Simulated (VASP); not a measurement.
Y2CF2:

```xyz
5
Lattice="3.6651 0.0000 0.0000 -1.8325 3.1741 0.0000 0.0000 0.0000 6.2970" Properties=species:S:1:pos:R:3 pbc="T T T"
Y     0.0000    2.1160    1.3507
Y     1.8326    1.0580    4.9463
C     0.0000    0.0000    0.0000
F     0.0000    2.1160    3.7977
F     1.8326    1.0580    2.4993
```

| Quantity | Value |
| --- | --- |
| Program | VASP 6.6.1 |
| Task | relaxation of cell and atoms |
| Functional | PBE |
| Potentials or basis | VASP PAW PBE potentials, release 64 (Y_sv, C, F) |
| Cutoff | 600 eV |
| k mesh | 9 × 9 × 4 |
| Occupations | gaussian, width 0.02 eV |
| Spin | no spin polarisation |

At the start: pressure 1.7 GPa; volume 14.65 Å³/atom.

Q: How do energy, volume and symmetry change on relaxing?

A: Over 11 steps the energy falls by 10.7 meV/atom and the volume is 14.99 Å³/atom (+2.3 %); space group P-3m1 (No. 164, to 0.1 Å) before and after.

The path:
| step | energy change (eV) | largest force (eV/Å) | pressure (GPa) | volume (Å³) |
| --- | --- | --- | --- | --- |
| 1 | 0.0000 | 0.5325 | 1.70 | 73.25 |
| 2 | -0.0260 | 0.3310 | -0.98 | 74.92 |
| 3 | -0.0267 | 0.2966 | -1.45 | 75.24 |
| 4 | -0.0459 | 0.1008 | -0.35 | 74.73 |
| 5 | -0.0491 | 0.0315 | 0.39 | 74.42 |
| 6 | -0.0522 | 0.0466 | 0.03 | 74.74 |
| 7 | -0.0532 | 0.0705 | -0.34 | 75.10 |
| 8 | -0.0533 | 0.0589 | 0.33 | 74.79 |
| 9 | -0.0537 | 0.0076 | 0.01 | 74.94 |
| 10 | -0.0537 | 0.0077 | 0.00 | 74.94 |
| 11 | -0.0537 | 0.0034 | -0.02 | 74.95 |

Final structure:
```
CELL_PARAMETERS angstrom
3.65755 0.00000 0.00000
-1.82877 3.16753 0.00000
0.00000 0.00000 6.46935
ATOMIC_POSITIONS crystal
Y 0.33333 0.66667 0.20971
Y 0.66667 0.33333 0.79029
C 0.00000 0.00000 0.00000
F 0.33333 0.66667 0.61811
F 0.66667 0.33333 0.38189
```

The PBE cell relaxation behind this (5 atoms in its input) took 13 min of wall time on one MPI rank of Intel Xeon (Emerald Rapids). Command: `mpirun -np 1 vasp_std > vasp.out`. The host was shared with other jobs, which can slow a run.
